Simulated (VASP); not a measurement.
# Pr2B (P6/mmm) in VASP: single point with PBE

Aim: the single point of Pr2B with PBE.

All numbers are computed with VASP 6.6.1; they aren't measurements. Logs are shortened: lines on timing, memory, paths and dates and some standing lists are left out, and cuts for length are marked.

### 1 The cell of the first run

It takes space group P6/mmm (No. 191, hexagonal). Conventional cell: a = 5.004 Å, b = 5.004 Å, c = 3.205 Å, α = 90.00°, β = 90.00°, γ = 120.00°. Pr (site symmetry -6m2) has 5 Pr at 2.89 to 3.20 Å and 6 B at 3.30 Å within 3.8 Å. B (site symmetry 6/mmm) has 2 B at 3.20 Å and 12 Pr at 3.30 Å within 4.2 Å.

The cell was generated, and may not be a known phase.

### 2 Single point, PBE

INCAR reads:

```
PREC = Accurate
ENCUT = 600
EDIFF = 1E-6
ISMEAR = 0
SIGMA = 0.2
LREAL = F
LASPH = T
NELM = 200
ALGO = Normal
ISIF = 2
LWAVE = F
LCHARG = F
GGA = PE
NBANDS = 22
GGA_COMPAT = F
LMAXMIX = 6
```

KPOINTS reads:

```
Automatic mesh
0
Gamma
  4 4 7
```

POSCAR reads:

```
Pr2B
1.0
    5.0036532226      0.0000000000      0.0000000000
   -2.5018266113      4.3332908025      0.0000000000
    0.0000000000      0.0000000000      3.2045404842
Pr B
2 1
Direct
    0.3333333333      0.6666666667      0.5000000000
    0.6666666667      0.3333333333      0.5000000000
    0.0000000000      0.0000000000      0.0000000000
```

Potentials or basis: VASP PAW PBE potentials, release 64 (Pr, B).

Command:

```console
$ cat potpaw_PBE.64/Pr/POTCAR potpaw_PBE.64/B/POTCAR > POTCAR
$ mpirun -np 1 vasp_std > vasp.out
```

OUTCAR:

```text
PREC = Accurate
   ENCUT = 600
   EDIFF = 1E-6
   ISMEAR = 0
   LREAL = F
   LASPH = T
   NELM = 200
   ISIF = 2
   GGA = PE

 ion  position               nearest neighbor table
   1  0.333  0.667  0.500-   2 2.89   2 2.89   2 2.89
   2  0.667  0.333  0.500-   1 2.89   1 2.89   1 2.89
   3  0.000  0.000  0.000-

  LATTYP: Found a hexagonal cell.
 ALAT       =     5.0036532226
 C/A-ratio  =     0.6404401627

  Lattice vectors:

 A1 = (   5.0036532226,   0.0000000000,   0.0000000000)
 A2 = (  -2.5018266113,   4.3332908025,   0.0000000000)
 A3 = (   0.0000000000,   0.0000000000,   3.2045404842)

Analysis of symmetry for initial positions (statically):
=====================================================================
 Subroutine PRICEL returns:
 Original cell was already a primitive cell.

 Routine SETGRP: Setting up the symmetry group for a
 hexagonal supercell.

 Subroutine GETGRP returns: Found 24 space group operations
 (whereof 24 operations were pure point group operations)
 out of a pool of 24 trial point group operations.

The static configuration has the point symmetry D_6h.

Analysis of symmetry for dynamics (positions and initial velocities):
=====================================================================
 Subroutine PRICEL returns:
 Original cell was already a primitive cell.

 Routine SETGRP: Setting up the symmetry group for a
 hexagonal supercell.

 Subroutine GETGRP returns: Found 24 space group operations
 (whereof 24 operations were pure point group operations)
 out of a pool of 24 trial point group operations.

The dynamic configuration has the point symmetry D_6h.

 Subroutine INISYM returns: Found 24 space group operations
 (whereof 24 operations are pure point group operations),
 and found     1 'primitive' translations

----------------------------------------------------------------------------------------

                                     Primitive cell

  volume of cell :      69.4818

  direct lattice vectors                    reciprocal lattice vectors
     5.003653223  0.000000000  0.000000000     0.199853978  0.115385748  0.000000000
    -2.501826611  4.333290802  0.000000000     0.000000000  0.230771496  0.000000000
     0.000000000  0.000000000  3.204540484     0.000000000  0.000000000  0.312057222

  length of vectors
     5.003653223  5.003653223  3.204540484     0.230771496  0.230771496  0.312057222

  position of ions in fractional coordinates (direct lattice)
     0.333333333  0.666666667  0.500000000
     0.666666667  0.333333333  0.500000000
     0.000000000  0.000000000  0.000000000

  ion indices of the primitive-cell ions
   primitive index   ion index
                 1           1
                 2           2
                 3           3

----------------------------------------------------------------------------------------

 KPOINTS: Automatic mesh

Automatic generation of k-mesh.
 Grid dimensions read from file:
 generate k-points for:    4    4    7

 Generating k-lattice:

  Cartesian coordinates                     Fractional coordinates (reciprocal lattice)
     0.049963494  0.028846437  0.000000000     0.250000000  0.000000000  0.000000000
     0.000000000  0.057692874  0.000000000     0.000000000  0.250000000  0.000000000
     0.000000000  0.000000000  0.044579603     0.000000000  0.000000000  0.142857143

  Length of vectors
     0.057692874  0.057692874  0.044579603

  Shift w.r.t. Gamma in fractional coordinates (k-lattice)
     0.000000000  0.000000000  0.000000000

 Subroutine IBZKPT returns following result:
 ===========================================

 Found     16 irreducible k-points:

 Following reciprocal coordinates:
            Coordinates               Weight
  0.000000  0.000000  0.000000      1.000000
  0.250000 -0.000000  0.000000      6.000000
  0.500000 -0.000000  0.000000      3.000000
  0.250000  0.250000  0.000000      6.000000
  0.000000  0.000000  0.142857      2.000000
  0.250000 -0.000000  0.142857     12.000000
[... 8 lines left out ...]
  0.500000 -0.000000  0.428571      6.000000
  0.250000  0.250000  0.428571     12.000000
   k-points           NKPTS =     16   k-points in BZ     NKDIM =     16   number of bands    NBANDS=     22
   number of dos      NEDOS =    301   number of ions     NIONS =      3
   total plane-waves  NPLWV =  44800
   dimension x,y,z NGX =    40 NGY =   40 NGZ =   28
   dimension x,y,z NGXF=    80 NGYF=   80 NGZF=   56
   ions per type =               2   1
   NGX,Y,Z   is equivalent  to a cutoff of  13.29, 13.29, 14.53 a.u.
   NGXF,Y,Z  is equivalent  to a cutoff of  26.58, 26.58, 29.05 a.u.
 SYSTEM =  unknown system
   PREC   = accura    normal or accurate (medium, high low for compatibility)
   ISTART =      0    job   : 0-new  1-cont  2-samecut
   ICHARG =      2    charge: 1-file 2-atom 10-const
   ISPIN  =      1    spin polarized calculation?
   LNONCOLLINEAR =      F non collinear calculations
   LSORBIT =      F    spin-orbit coupling
   LASPH  =      T    aspherical Exc in radial PAW
   ENCUT  =  600.0 eV  44.10 Ry    6.64 a.u.   9.99  9.99  6.40*2*pi/ulx,y,z
   NELM   =    200;   NELMIN=  2; NELMDL= -5     # of ELM steps
   EDIFF  = 0.1E-05   stopping-criterion for ELM
   LREAL  =      F    real-space projection
   EDIFFG = 0.1E-04   stopping-criterion for IOM
   NSW    =      0    number of steps for IOM
   IBRION =     -1    ionic relax: 0-MD 1-quasi-New 2-CG
   NFREE  =      0    steps in history (QN), initial steepest desc. (CG)
   ISIF   =      2    stress and relaxation
   ISYM   =      2    0-nonsym 1-usesym 2-fastsym
   POTIM  = 0.5000    time-step for ionic-motion
   TEBEG  =    0.0;   TEEND  =   0.0 temperature during run
   PSTRESS=    0.0 pullay stress
   NELECT =      29.0000    total number of electrons
   NUPDOWN=      -1.0000    fix difference up-down
   EMIN   =  10.00;   EMAX   =-10.00  energy-range for DOS
   EFERMI =   0.00;   METHOD = LEGACY
   ISMEAR =     0;   SIGMA  =   0.20  broadening in eV -4-tet -1-fermi 0-gaus
   EFERMI_NEDOS =   21; number of points for ismear=-14 and -15
   IALGO  =     38    algorithm
   IMIX   =      4    mixing-type and parameters
     AMIX     =   0.40;   BMIX     =  1.00
     AMIX_MAG =   1.60;   BMIX_MAG =  1.00
  volume/ion in A,a.u.               =      23.16       156.30
  Fermi-wavevector in a.u.,A,eV,Ry     =   1.223443  2.311973 20.365389  1.496814
  Thomas-Fermi vector in A             =   2.358554
   LORBIT       =      0    0 simple, 1 ext, 2 COOP (PROOUT), +10 PAW based schemes
   GGA     = PE    functional components
   LHFCALC =     F    Hartree Fock is set to
   AEXX    =    0.0000 exact exchange contribution
   IVDW    =     0    specifies the selected vdW correction
   LEPSILON=     F    determine dielectric tensor
   LRPA    =     F    only Hartree local field effects (RPA)
 non-spin polarized calculation
 Gauss-broadening in eV      SIGMA  =   0.20
  energy-cutoff  :      600.00
  volume of cell :       69.48
 maximum number of plane-waves:      2341
 NGX is ok and might be reduce to    40

 number of electron      28.9999999 magnetization

 Free energy of the ion-electron system (eV)
  ---------------------------------------------------
  ext. energy  EPLUGINS =         0.00000000
  ---------------------------------------------------
  free energy    TOTEN  =       -15.27473736 eV

  energy without entropy =      -14.95054347  energy(sigma->0) =      -15.11264041

 E-fermi :   6.4278     XC(G=0): -10.6698

 val. band max:        6.4165953515   @ k =   0.0000   0.0000   0.2857
 cond. band min:       6.4326443151   @ k =   0.0000   0.0000   0.4286
 fundamental gap:      0.0160489636
 Fermi energy:         6.4278074671

 k-point     1 :       0.0000    0.0000    0.0000
  band No.  band energies     occupation
      1     -29.7650      2.00000
      2     -28.8426      2.00000
      3     -12.7323      2.00000
      4     -12.7323      2.00000
      5     -10.7399      2.00000
      6     -10.3381      2.00000
[... 14 lines left out ...]
     21       6.7871      0.01106
     22       6.9712      0.00012

 k-point     2 :       0.2500   -0.0000    0.0000
  band No.  band energies     occupation
      1     -29.6568      2.00000
      2     -28.9705      2.00000
      3     -12.8520      2.00000
      4     -12.5041      2.00000
      5     -10.6532      2.00000
      6     -10.5632      2.00000
[... 14 lines left out ...]
     21       6.8317      0.00429
     22       7.0251      0.00002

 k-point     3 :       0.5000   -0.0000    0.0000
  band No.  band energies     occupation
      1     -29.4765      2.00000
      2     -29.1704      2.00000
      3     -12.9576      2.00000
      4     -12.2218      2.00000
      5     -10.8320      2.00000
      6     -10.5101      2.00000
[... 14 lines left out ...]
     21       6.8977      0.00089
     22       7.0631      0.00001

 k-point     4 :       0.2500    0.2500    0.0000
  band No.  band energies     occupation
      1     -29.4766      2.00000
      2     -29.1703      2.00000
      3     -13.0380      2.00000
      4     -12.0064      2.00000
      5     -11.0574      2.00000
      6     -10.5103      2.00000
[... 14 lines left out ...]
     21       6.8864      0.00118
     22       6.9453      0.00025

 k-point     5 :       0.0000    0.0000    0.1429
  band No.  band energies     occupation
      1     -29.7224      2.00000
      2     -28.8030      2.00000
      3     -12.6824      2.00000
      4     -12.6824      2.00000
      5     -11.1677      2.00000
      6     -10.3808      2.00000
[... 14 lines left out ...]
     21       6.7743      0.01427
     22       7.0031      0.00005

 k-point     6 :       0.2500   -0.0000    0.1429
  band No.  band energies     occupation
      1     -29.6146      2.00000
      2     -28.9305      2.00000
      3     -12.8003      2.00000
      4     -12.4534      2.00000
      5     -11.0733      2.00000
      6     -10.5188      2.00000
[... 14 lines left out ...]
     21       6.9632      0.00015
     22       7.0124      0.00004

 k-point     7 :       0.5000   -0.0000    0.1429
  band No.  band energies     occupation
      1     -29.4349      2.00000
      2     -29.1297      2.00000
      3     -12.9044      2.00000
      4     -12.1688      2.00000
      5     -10.9222      2.00000
      6     -10.7834      2.00000
[... 14 lines left out ...]
     21       6.8337      0.00410
     22       6.9262      0.00042

 k-point     8 :       0.2500    0.2500    0.1429
  band No.  band energies     occupation
      1     -29.4350      2.00000
      2     -29.1297      2.00000
      3     -12.9828      2.00000
      4     -11.9578      2.00000
      5     -11.0224      2.00000
      6     -10.9053      2.00000
[... 14 lines left out ...]
     21       6.9438      0.00026
     22       6.9741      0.00011

 k-point     9 :       0.0000    0.0000    0.2857
  band No.  band energies     occupation
      1     -29.6246      2.00000
      2     -28.7123      2.00000
      3     -12.5674      2.00000
      4     -12.5674      2.00000
      5     -12.0220      2.00000
      6     -11.1154      2.00000
[... 14 lines left out ...]
     21       6.8619      0.00214
     22       6.8895      0.00110

 k-point    10 :       0.2500   -0.0000    0.2857
  band No.  band energies     occupation
      1     -29.5175      2.00000
      2     -28.8388      2.00000
      3     -12.6809      2.00000
      4     -12.3365      2.00000
      5     -11.9129      2.00000
      6     -11.2376      2.00000
[... 14 lines left out ...]
     21       6.9414      0.00028
     22       7.0809      0.00000

 k-point    11 :       0.5000   -0.0000    0.2857
  band No.  band energies     occupation
      1     -29.3392      2.00000
      2     -29.0364      2.00000
      3     -12.7815      2.00000
      4     -12.0466      2.00000
      5     -11.7326      2.00000
      6     -11.4298      2.00000
[... 14 lines left out ...]
     21       6.9172      0.00054
     22       6.9753      0.00011

 k-point    12 :       0.2500    0.2500    0.2857
  band No.  band energies     occupation
      1     -29.3392      2.00000
      2     -29.0363      2.00000
      3     -12.8550      2.00000
      4     -11.8469      2.00000
      5     -11.7337      2.00000
      6     -11.4285      2.00000
[... 14 lines left out ...]
     21       6.9873      0.00008
     22       7.0105      0.00004

 k-point    13 :       0.0000    0.0000    0.4286
  band No.  band energies     occupation
      1     -29.5438      2.00000
      2     -28.6376      2.00000
      3     -12.6298      2.00000
      4     -12.4721      2.00000
      5     -12.4721      2.00000
      6     -11.6515      2.00000
[... 14 lines left out ...]
     21       6.9814      0.00009
     22       6.9815      0.00009

 k-point    14 :       0.2500   -0.0000    0.4286
  band No.  band energies     occupation
      1     -29.4374      2.00000
      2     -28.7632      2.00000
      3     -12.5817      2.00000
      4     -12.5122      2.00000
      5     -12.2389      2.00000
      6     -11.7844      2.00000
[... 14 lines left out ...]
     21       6.8906      0.00107
     22       7.0366      0.00002

 k-point    15 :       0.5000   -0.0000    0.4286
  band No.  band energies     occupation
      1     -29.2602      2.00000
      2     -28.9594      2.00000
      3     -12.6792      2.00000
      4     -12.3176      2.00000
      5     -11.9990      2.00000
      6     -11.9374      2.00000
[... 14 lines left out ...]
     21       6.9665      0.00014
     22       7.0460      0.00001

 k-point    16 :       0.2500    0.2500    0.4286
  band No.  band energies     occupation
      1     -29.2603      2.00000
      2     -28.9593      2.00000
      3     -12.7486      2.00000
      4     -12.3184      2.00000
      5     -11.9948      2.00000
      6     -11.7495      2.00000
[... 14 lines left out ...]
     21       6.9501      0.00022
     22       6.9788      0.00010

------------------------ aborting loop because EDIFF is reached ----------------------------------------

  FORCE on cell =-STRESS in cart. coord.  units (eV):
  Direction    XX          YY          ZZ          XY          YZ          ZX
  --------------------------------------------------------------------------------------
  -------------------------------------------------------------------------------------
  Total       -6.8136067     -6.8136067     -6.8160317      0.0000000      0.0000000      0.0000000
  in kB     -157.1147069   -157.1147069   -157.1706249      0.0000000      0.0000000      0.0000000
  external PRESSURE =    -157.1333463 kB  Pullay stress =       0.0000000 kB

 VOLUME and BASIS-vectors are now :
 -----------------------------------------------------------------------------
  energy-cutoff  :      600.00
  volume of cell :       69.48
      direct lattice vectors                 reciprocal lattice vectors
     5.003653223  0.000000000  0.000000000     0.199853978  0.115385748  0.000000000
    -2.501826611  4.333290802  0.000000000     0.000000000  0.230771496  0.000000000
     0.000000000  0.000000000  3.204540484     0.000000000  0.000000000  0.312057222

 POSITION                                       TOTAL-FORCE (eV/Angst)
 -----------------------------------------------------------------------------------
     -0.00000      2.88886      1.60227         0.000000     -0.000000      0.000000
      2.50183      1.44443      1.60227        -0.000000      0.000000      0.000000
      0.00000      0.00000      0.00000         0.000000     -0.000000      0.000000
 -----------------------------------------------------------------------------------
    total drift:                                0.000000      0.000000      0.000000

  FREE ENERGIE OF THE ION-ELECTRON SYSTEM (eV)
  ---------------------------------------------------
  free  energy   TOTEN  =       -15.2747373582 eV

  energy  without entropy=      -14.9505434707  energy(sigma->0) =      -15.11264041
```

Wall time 2.3 min (1 thread of Intel Xeon 8481C, shared host); peak memory 0.22 GiB.

Results:

| Property | Result |
| --- | --- |
| Free energy | -15.2747 eV |
| Pressure | -15.7 GPa |
| Band gap on the k mesh | zero (an odd number of electrons rules out a gap without spin polarisation) |

Levels at points of the mesh, in eV from the Fermi level:
| k point | band 12 | band 13 | band 14 | band 15 | band 16 | band 17 |
| --- | --- | --- | --- | --- | --- | --- |
| (0.00, 0.00, 0.00) | -0.97 | -0.08 | -0.08 | -0.07 | -0.04 | 0.35 |
| (0.50, 0.00, 0.00) | -0.53 | -0.11 | -0.10 | 0.08 | 0.12 | 0.29 |

Caveat: the k points lie up to 0.36 Å⁻¹ apart, too coarse for converged energies and pressures of a metal; spin-orbit coupling is left out, which moves the levels of the heavy elements; semilocal functionals describe open f shells poorly, which spoils levels, moments and volumes.
